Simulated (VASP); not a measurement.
Set up this calculation in VASP 6.6.1, as the native input.

- Task: single point
- Functional: LDA
- Potentials or basis: VASP PAW LDA potentials, release 64 (Na_pv, Cd)
- Cutoff: 500 eV
- k mesh: 5 × 5 × 5
- Occupations: fermi-dirac, width 0.1 eV
- Spin: no spin polarisation
- Dipole correction: no
- Further INCAR settings: ALGO = Normal; EDIFF = 1e-06; NBANDS = 24

The structure of Na3Cd lies in POSCAR:

```
Na3Cd
1.0
    0.0000000000      3.9019132250      3.9019132250
    3.9019132250      0.0000000000      3.9019132250
    3.9019132250      3.9019132250      0.0000000000
Na Cd
3 1
Direct
    0.2500000000      0.2500000000      0.2500000000
    0.7500000000      0.7500000000      0.7500000000
    0.5000000000      0.5000000000      0.5000000000
    0.0000000000      0.0000000000      0.0000000000
```

The input as run:

INCAR

```
ALGO = Normal
EDIFF = 1E-6
ENCUT = 500
GGA_COMPAT = F
ISIF = 2
ISMEAR = -1
LASPH = T
LCHARG = T
LELF = T
LREAL = F
LVHAR = T
LWAVE = F
NBANDS = 24
NELM = 120
PREC = Accurate
SIGMA = 0.1
```

KPOINTS

```
k-points
0
Gamma
  5 5 5
```

Potentials or basis: VASP PAW LDA potentials, release 64 (Na_pv, Cd).

Command:

```console
$ cat potpaw_LDA.64/Na_pv/POTCAR potpaw_LDA.64/Cd/POTCAR > POTCAR
$ mpirun -np 1 vasp_std > vasp.out
```

Results of the run:

| Item | Value |
| --- | --- |
| Pressure | -1.5 GPa |
| Band gap on the k mesh | zero (an odd number of electrons rules out a gap without spin polarisation) |

It took 15 s on 1 thread of Intel(R) Xeon(R) Processor (Emerald Rapids), on a shared host, peak memory 0.2 GiB.
